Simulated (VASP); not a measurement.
A run of VASP 6.6.1:

File INCAR:

```
ALGO     = Normal         # electronic algorithm
EDIFF    = 1E-6           # SCF threshold, eV
ENCUT    = 500            # plane-wave cutoff, eV
GGA      = PE             # functional
GGA_COMPAT= F            
ISIF     = 2              # what is computed and relaxed
ISMEAR   = 0              # smearing method
LASPH    = T              # aspherical terms in the spheres
LCHARG   = F              # write CHGCAR
LREAL    = F              # projectors in reciprocal space
LWAVE    = F              # write WAVECAR
NBANDS   = 12             # bands
NELM     = 120            # most SCF steps
PREC     = Accurate       # precision mode
SIGMA    = 0.1            # smearing width, eV
```

The input KPOINTS:

```
k-points
0
Gamma
  6 6 4
```

Contents of POSCAR:

```
SbP
1.0
    3.7952478468      0.0000000000      0.0000000000
   -1.8976239234      3.2867810490      0.0000000000
    0.0000000000      0.0000000000      4.4908253808
Sb P
1 1
Direct
    0.6666666667      0.3333333333      0.7580443576
    0.0000000000      0.0000000000      0.4413769024
```

Potentials or basis: VASP PAW PBE potentials, release 64 (Sb, P).

The run is started by

```bash
$ cat potpaw_PBE.64/Sb/POTCAR potpaw_PBE.64/P/POTCAR > POTCAR
$ mpirun -np 1 vasp_std > vasp.out
```

Hardware: 1 thread of Intel Xeon 8481C, with other jobs on the host.

Estimate the wall time of this run.

Run time: 23 s on 1 thread of Intel Xeon 8481C, with other jobs on the host, peak memory 0.17 GiB. Counts: scf iterations 13, k points 24.
